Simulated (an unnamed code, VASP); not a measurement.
ScSi6: VASP beside the unnamed code

```xyz
7
Lattice="-3.3190 3.3190 3.3190 3.3190 -3.3190 3.3190 3.3190 3.3190 -3.3190" Properties=species:S:1:pos:R:3 pbc="T T T"
Sc    0.0000    0.0000    0.0000
Si    0.0000    3.3190    1.6595
Si    3.3190    0.0000    1.6595
Si    1.6595    3.3190    0.0000
Si    0.0000    1.6595    3.3190
Si    1.6595    0.0000    3.3190
Si    3.3190    1.6595    0.0000
```

Alike in both runs: task relaxation of cell and atoms; functional PBE; k mesh 8 × 8 × 8; occupations gaussian, width 0.1 eV; no spin polarisation.

```csv
,VASP,unnamed code
version,VASP 6.6.1,unnamed code
potentials or method,"VASP PAW PBE potentials, release 64 (Sc_sv, Si)","scalar-relativistic, plane waves, PAW"
plane-wave cutoff (eV),600,420
valence electrons in the cell,35,35
```

```csv
,VASP,unnamed code,unnamed code less VASP
"gap on the k mesh at the Fermi level, each at its own relaxed structure (eV)",none,none,-
relaxed volume (Å³/atom),20.94,20.92,-0.016
relaxed length of the cell vector where the two differ most in proportion (Å),5.753,5.751,-0.0014
```

A gap of «none» marks a metal or a gap that the smearing closes.

Time and hardware:

|  | VASP | unnamed code |
| --- | --- | --- |
| wall time | not given | 25 s |
| run on | 1 core | 1 thread |
| processor | Intel Xeon Platinum 8488C (Sapphire Rapids) | Arm Neoverse V1 |
| launch command | `mpirun -np 1 vasp_std > vasp.out` | `dft run input.yaml --threads 1 --pin off --max-ram 2048MiB --backend cpu --events-out ev --progress --plain --runs-dir out` |

Each run was timed once on a shared host, so it is rough. The unnamed code's time covers its whole relaxation, of 3 steps. The unnamed code was a development build.
